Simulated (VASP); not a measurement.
# GePtS3 (Pm-3m) in VASP: further runs, part 2 of 2

VASP 6.6.1. The steps go on from the part before.

**4. Single point, PBE**

This run uses another cell than the first one, of 18.22 Å³/atom.

INCAR

```
PREC = Accurate
ENCUT = 500
EDIFF = 1E-6
ISMEAR = 0
SIGMA = 0.1
LREAL = False
LASPH = True
NELM = 120
ALGO = Normal
ISIF = 2
LWAVE = False
LCHARG = True
GGA = PE
LELF = True
LVHAR = True
NBANDS = 29
GGA_COMPAT = False
```

KPOINTS

```
regular mesh
0
Gamma
  4 4 4
```

POSCAR

```
GePtS3
1.0
    4.4992507011      0.0000000000      0.0000000000
    0.0000000000      4.4992507011      0.0000000000
    0.0000000000      0.0000000000      4.4992507011
Ge Pt S
1 1 3
Direct
    0.0000000000      0.0000000000      0.0000000000
    0.5000000000      0.5000000000      0.5000000000
    0.0000000000      0.5000000000      0.5000000000
    0.5000000000      0.0000000000      0.5000000000
    0.5000000000      0.5000000000      0.0000000000
```

Launch:

```sh
cat potpaw_PBE.64/Ge_d/POTCAR potpaw_PBE.64/Pt/POTCAR potpaw_PBE.64/S/POTCAR > POTCAR
mpirun -np 1 vasp_std > vasp.out
```

Wall time 28 s (1 thread of Intel Xeon 8481C, shared host); peak memory 0.21 GiB.

Results (log left out):

* Free energy: -20.1924 eV
* Pressure: 16.7 GPa
* Band gap on the k mesh: zero (bands 21 and 22 overlap by 1.54 eV)

Levels at points of the mesh, in eV from the Fermi level:
```csv
k point,band 18,band 19,band 20,band 21,band 22,band 23,band 24,band 25
"(0.00, 0.00, 0.00)",-1.26,-1.26,-1.26,-0.99,-0.99,-0.99,3.35,3.82
"(0.50, 0.00, 0.00)",-1.15,-0.77,-0.77,-0.56,-0.56,-0.30,1.97,2.75
"(0.50, 0.50, 0.00)",-0.77,0.01,0.04,0.04,0.50,0.79,3.12,3.12
"(0.50, 0.50, 0.50)",-1.46,0.55,0.55,0.55,4.55,4.55,4.55,6.35
```

Caveat: the cell stands under pressure; spin-orbit coupling is left out, which moves the levels of the heavy elements.

**5. Single point, PBE**

INCAR

```
PREC = Accurate ; ENCUT = 500
EDIFF = 1E-6 ; ISMEAR = 0
SIGMA = 0.1 ; LREAL = False
LASPH = True ; NELM = 120
ALGO = Normal ; ISIF = 2
LWAVE = False ; LCHARG = False
GGA = PE ; NBANDS = 29
GGA_COMPAT = False
```

KPOINTS

```
Automatic mesh
0
Gamma
  8 8 8
```

Edit POSCAR of step 4 so:

```diff
@@ -2,5 +2,5 @@
 1.0
-    4.4992507011      0.0000000000      0.0000000000
-    0.0000000000      4.4992507011      0.0000000000
-    0.0000000000      0.0000000000      4.4992507011
+    4.7211154372      0.0000000000      0.0000000000
+    0.0000000000      4.7211154372      0.0000000000
+    0.0000000000      0.0000000000      4.7211154372
 Ge Pt S
```

Potentials or basis: VASP PAW PBE potentials, release 64 (Ge_d, Pt, S).

Launch:

```sh
cat potpaw_PBE.64/Ge_d/POTCAR potpaw_PBE.64/Pt/POTCAR potpaw_PBE.64/S/POTCAR > POTCAR
mpirun -np 1 vasp_std > vasp.out
```

OUTCAR:

```text
PREC = Accurate
   ENCUT = 500
   EDIFF = 1E-6
   ISMEAR = 0
   LREAL = False
   LASPH = True
   NELM = 120
   ISIF = 2
   GGA = PE

 ion  position               nearest neighbor table
   1  0.000  0.000  0.000-
   2  0.500  0.500  0.500-   3 2.36   4 2.36   5 2.36   5 2.36   4 2.36   3 2.36
   3  0.000  0.500  0.500-   2 2.36   2 2.36
   4  0.500  0.000  0.500-   2 2.36   2 2.36
   5  0.500  0.500  0.000-   2 2.36   2 2.36

  LATTYP: Found a simple cubic cell.
 ALAT       =     4.7211154372

  Lattice vectors:

 A1 = (   4.7211154372,   0.0000000000,   0.0000000000)
 A2 = (   0.0000000000,   4.7211154372,   0.0000000000)
 A3 = (   0.0000000000,   0.0000000000,   4.7211154372)

Analysis of symmetry for initial positions (statically):
=====================================================================
 Subroutine PRICEL returns:
 Original cell was already a primitive cell.

 Routine SETGRP: Setting up the symmetry group for a
 simple cubic supercell.

 Subroutine GETGRP returns: Found 48 space group operations
 (whereof 48 operations were pure point group operations)
 out of a pool of 48 trial point group operations.

The static configuration has the point symmetry O_h .

Analysis of symmetry for dynamics (positions and initial velocities):
=====================================================================
 Subroutine PRICEL returns:
 Original cell was already a primitive cell.

 Routine SETGRP: Setting up the symmetry group for a
 simple cubic supercell.

 Subroutine GETGRP returns: Found 48 space group operations
 (whereof 48 operations were pure point group operations)
 out of a pool of 48 trial point group operations.

The dynamic configuration has the point symmetry O_h .

 Subroutine INISYM returns: Found 48 space group operations
 (whereof 48 operations are pure point group operations),
 and found     1 'primitive' translations

----------------------------------------------------------------------------------------

                                     Primitive cell

  volume of cell :     105.2286

  direct lattice vectors                    reciprocal lattice vectors
     4.721115437  0.000000000  0.000000000     0.211814351  0.000000000  0.000000000
     0.000000000  4.721115437  0.000000000     0.000000000  0.211814351  0.000000000
     0.000000000  0.000000000  4.721115437     0.000000000  0.000000000  0.211814351

  length of vectors
     4.721115437  4.721115437  4.721115437     0.211814351  0.211814351  0.211814351

  position of ions in fractional coordinates (direct lattice)
     0.000000000  0.000000000  0.000000000
     0.500000000  0.500000000  0.500000000
     0.000000000  0.500000000  0.500000000
     0.500000000  0.000000000  0.500000000
     0.500000000  0.500000000  0.000000000

  ion indices of the primitive-cell ions
   primitive index   ion index
                 1           1
                 2           2
                 3           3
                 4           4
                 5           5

----------------------------------------------------------------------------------------

 KPOINTS: Automatic mesh

Automatic generation of k-mesh.
 Grid dimensions read from file:
 generate k-points for:    8    8    8

 Generating k-lattice:

  Cartesian coordinates                     Fractional coordinates (reciprocal lattice)
     0.026476794  0.000000000  0.000000000     0.125000000  0.000000000  0.000000000
     0.000000000  0.026476794  0.000000000     0.000000000  0.125000000  0.000000000
     0.000000000  0.000000000  0.026476794     0.000000000  0.000000000  0.125000000

  Length of vectors
     0.026476794  0.026476794  0.026476794

  Shift w.r.t. Gamma in fractional coordinates (k-lattice)
     0.000000000  0.000000000  0.000000000

 Subroutine IBZKPT returns following result:
 ===========================================

 Found     35 irreducible k-points:

 Following reciprocal coordinates:
            Coordinates               Weight
  0.000000  0.000000  0.000000      1.000000
  0.125000  0.000000  0.000000      6.000000
  0.250000  0.000000  0.000000      6.000000
  0.375000  0.000000  0.000000      6.000000
  0.500000  0.000000  0.000000      3.000000
  0.125000  0.125000  0.000000     12.000000
[... 16 lines left out ...]
  0.375000  0.375000  0.125000     24.000000
  0.500000  0.375000  0.125000     24.000000
 [... further k-points ...]
   k-points           NKPTS =     35   k-points in BZ     NKDIM =     35   number of bands    NBANDS=     29
   number of dos      NEDOS =    301   number of ions     NIONS =      5
   total plane-waves  NPLWV =  46656
   dimension x,y,z NGX =    36 NGY =   36 NGZ =   36
   dimension x,y,z NGXF=    72 NGYF=   72 NGZF=   72
   ions per type =               1   1   3
   NGX,Y,Z   is equivalent  to a cutoff of  12.68, 12.68, 12.68 a.u.
   NGXF,Y,Z  is equivalent  to a cutoff of  25.35, 25.35, 25.35 a.u.
 SYSTEM =  unknown system
   PREC   = accura    normal or accurate (medium, high low for compatibility)
   ISTART =      0    job   : 0-new  1-cont  2-samecut
   ICHARG =      2    charge: 1-file 2-atom 10-const
   ISPIN  =      1    spin polarized calculation?
   LNONCOLLINEAR =      F non collinear calculations
   LSORBIT =      F    spin-orbit coupling
   LASPH  =      T    aspherical Exc in radial PAW
   ENCUT  =  500.0 eV  36.75 Ry    6.06 a.u.   8.61  8.61  8.61*2*pi/ulx,y,z
   NELM   =    120;   NELMIN=  2; NELMDL= -5     # of ELM steps
   EDIFF  = 0.1E-05   stopping-criterion for ELM
   LREAL  =      F    real-space projection
[... 7 lines left out ...]
   TEBEG  =    0.0;   TEEND  =   0.0 temperature during run
   PSTRESS=    0.0 pullay stress
   NELECT =      42.0000    total number of electrons
   NUPDOWN=      -1.0000    fix difference up-down
   EMIN   =  10.00;   EMAX   =-10.00  energy-range for DOS
   EFERMI =   0.00;   METHOD = LEGACY
   ISMEAR =     0;   SIGMA  =   0.10  broadening in eV -4-tet -1-fermi 0-gaus
   EFERMI_NEDOS =   21; number of points for ismear=-14 and -15
   IALGO  =     38    algorithm
   IMIX   =      4    mixing-type and parameters
     AMIX     =   0.40;   BMIX     =  1.00
     AMIX_MAG =   1.60;   BMIX_MAG =  1.00
  volume/ion in A,a.u.               =      21.05       142.02
  Fermi-wavevector in a.u.,A,eV,Ry     =   1.205350  2.277782 19.767490  1.452870
  Thomas-Fermi vector in A             =   2.341049
   LORBIT       =      0    0 simple, 1 ext, 2 COOP (PROOUT), +10 PAW based schemes
   GGA     = PE    functional components
   LHFCALC =     F    Hartree Fock is set to
   AEXX    =    0.0000 exact exchange contribution
   IVDW    =     0    specifies the selected vdW correction
   LEPSILON=     F    determine dielectric tensor
   LRPA    =     F    only Hartree local field effects (RPA)
 non-spin polarized calculation
 Gauss-broadening in eV      SIGMA  =   0.10
  energy-cutoff  :      500.00
  volume of cell :      105.23
 maximum number of plane-waves:      2721
 NGX is ok and might be reduce to    36

 number of electron      42.0000036 magnetization

 Free energy of the ion-electron system (eV)
  ---------------------------------------------------
  ext. energy  EPLUGINS =         0.00000000
  ---------------------------------------------------
  free energy    TOTEN  =       -20.58871187 eV

  energy without entropy =      -20.55786386  energy(sigma->0) =      -20.57328786

 E-fermi :   4.7179     XC(G=0): -10.0998

 val. band max:        4.7111658230   @ k =   0.5000   0.3750   0.3750
 cond. band min:       4.7284616444   @ k =   0.1250   0.1250   0.1250
 fundamental gap:      0.0172958214
 Fermi energy:         4.7179123911

 k-point     1 :       0.0000    0.0000    0.0000
  band No.  band energies     occupation
      1     -20.6373      2.00000
      2     -20.6373      2.00000
      3     -20.6367      2.00000
      4     -20.6367      2.00000
      5     -20.6367      2.00000
      6      -9.2400      2.00000
[... 21 lines left out ...]
     28      10.4978      0.00000
     29      10.4978      0.00000
[... 705 lines left out ...]
 k-point    24 :       0.5000    0.3750    0.1250
  band No.  band energies     occupation
      1     -20.6370      2.00000
      2     -20.6369      2.00000
      3     -20.6369      2.00000
      4     -20.6368      2.00000
      5     -20.6365      2.00000
      6      -8.0869      2.00000
[... 21 lines left out ...]
     28      12.6485      0.00000
     29      13.3030      0.00000

 [... further k-points ...]

------------------------ aborting loop because EDIFF is reached ----------------------------------------

  FORCE on cell =-STRESS in cart. coord.  units (eV):
  Direction    XX          YY          ZZ          XY          YZ          ZX
  --------------------------------------------------------------------------------------
  -------------------------------------------------------------------------------------
  Total       -0.0997479     -0.0997479     -0.0997479     -0.0000000      0.0000000      0.0000000
  in kB       -1.5187303     -1.5187303     -1.5187303     -0.0000000      0.0000000      0.0000000
  external PRESSURE =      -1.5187303 kB  Pullay stress =       0.0000000 kB

 VOLUME and BASIS-vectors are now :
 -----------------------------------------------------------------------------
  energy-cutoff  :      500.00
  volume of cell :      105.23
      direct lattice vectors                 reciprocal lattice vectors
     4.721115437  0.000000000  0.000000000     0.211814351  0.000000000  0.000000000
     0.000000000  4.721115437  0.000000000     0.000000000  0.211814351  0.000000000
     0.000000000  0.000000000  4.721115437     0.000000000  0.000000000  0.211814351

 POSITION                                       TOTAL-FORCE (eV/Angst)
 -----------------------------------------------------------------------------------
      0.00000      0.00000      0.00000         0.000000      0.000000      0.000000
      2.36056      2.36056      2.36056         0.000000      0.000000      0.000000
      0.00000      2.36056      2.36056         0.000000      0.000000      0.000000
      2.36056      0.00000      2.36056         0.000000      0.000000      0.000000
      2.36056      2.36056      0.00000         0.000000      0.000000      0.000000
 -----------------------------------------------------------------------------------
    total drift:                                0.000000      0.000000      0.000000

  FREE ENERGIE OF THE ION-ELECTRON SYSTEM (eV)
  ---------------------------------------------------
  free  energy   TOTEN  =       -20.5887118691 eV

  energy  without entropy=      -20.5578638587  energy(sigma->0) =      -20.57328786
```

OSZICAR:

```text
N       E                     dE             d eps       ncg     rms          rms(c)
DAV:   1     0.340620327433E+03    0.34062E+03   -0.18869E+04  2649   0.224E+03
DAV:   2     0.235718836526E+02   -0.31705E+03   -0.30349E+03  2290   0.657E+02
DAV:   3    -0.205778950541E+02   -0.44150E+02   -0.42760E+02  2415   0.129E+02
DAV:   4    -0.229369416611E+02   -0.23590E+01   -0.23532E+01  2360   0.342E+01
DAV:   5    -0.230083345035E+02   -0.71393E-01   -0.71373E-01  2553   0.606E+00    0.208E+01
DAV:   6    -0.215935637984E+02    0.14148E+01   -0.26612E+01  2200   0.257E+01    0.199E+01
DAV:   7    -0.206029033915E+02    0.99066E+00   -0.41666E+00  2190   0.140E+01    0.828E+00
DAV:   8    -0.206111558186E+02   -0.82524E-02   -0.66437E-01  2283   0.391E+00    0.284E+00
DAV:   9    -0.205888351145E+02    0.22321E-01   -0.14317E-01  2230   0.265E+00    0.746E-01
DAV:  10    -0.205892220609E+02   -0.38695E-03   -0.13674E-02  2240   0.857E-01    0.251E-01
DAV:  11    -0.205888975055E+02    0.32456E-03   -0.47206E-03  2305   0.472E-01    0.964E-02
DAV:  12    -0.205887248669E+02    0.17264E-03   -0.63916E-04  2276   0.170E-01    0.390E-02
DAV:  13    -0.205887132893E+02    0.11578E-04   -0.68141E-05  2328   0.430E-02    0.178E-02
DAV:  14    -0.205887113116E+02    0.19777E-05   -0.65504E-06  2196   0.160E-02    0.730E-03
DAV:  15    -0.205887118691E+02   -0.55748E-06   -0.58962E-07  1310   0.697E-03
   1 F= -.20588712E+02 E0= -.20573288E+02  d E =-.308480E-01
```

Run time: 1.7 min. Hardware: 1 thread of Intel Xeon 8481C, shared host; peak memory 0.27 GiB.

What came out:

| Item | Value |
| --- | --- |
| Free energy | -20.5887 eV |
| Pressure | -0.2 GPa |
| Band gap on the k mesh | zero (bands 21 and 22 overlap by 1.34 eV) |

Caveat: spin-orbit coupling is left out, which moves the levels of the heavy elements.

**6. The runs side by side**

| task | cell | k mesh | cutoff (eV) | gap on the mesh (eV) | pressure (GPa) |
| --- | --- | --- | --- | --- | --- |
| single point | a = 4.721 Å, 5 atoms | 8 × 8 × 8 | 520 | none | -0.1 |
| relaxation of cell and atoms | relaxed from a = 4.717 Å, 5 atoms | 8 × 8 × 8 | 600 | none | 0.0 |
| single point | a = 4.499 Å, 5 atoms | 4 × 4 × 4 | 500 | none | 16.7 |
| single point | a = 4.721 Å, 5 atoms | 8 × 8 × 8 | 500 | none | -0.2 |

Alike in all rows: level PBE; potentials or basis VASP PAW PBE potentials, release 64 (Ge_d, Pt, S); no spin polarisation; smearing gaussian 0.1 eV.

Caveats: spin-orbit coupling is left out, which moves the levels of the heavy elements; the cell stands under pressure (at least some runs).

Absolute energies hang on the potentials; compare differences alone.
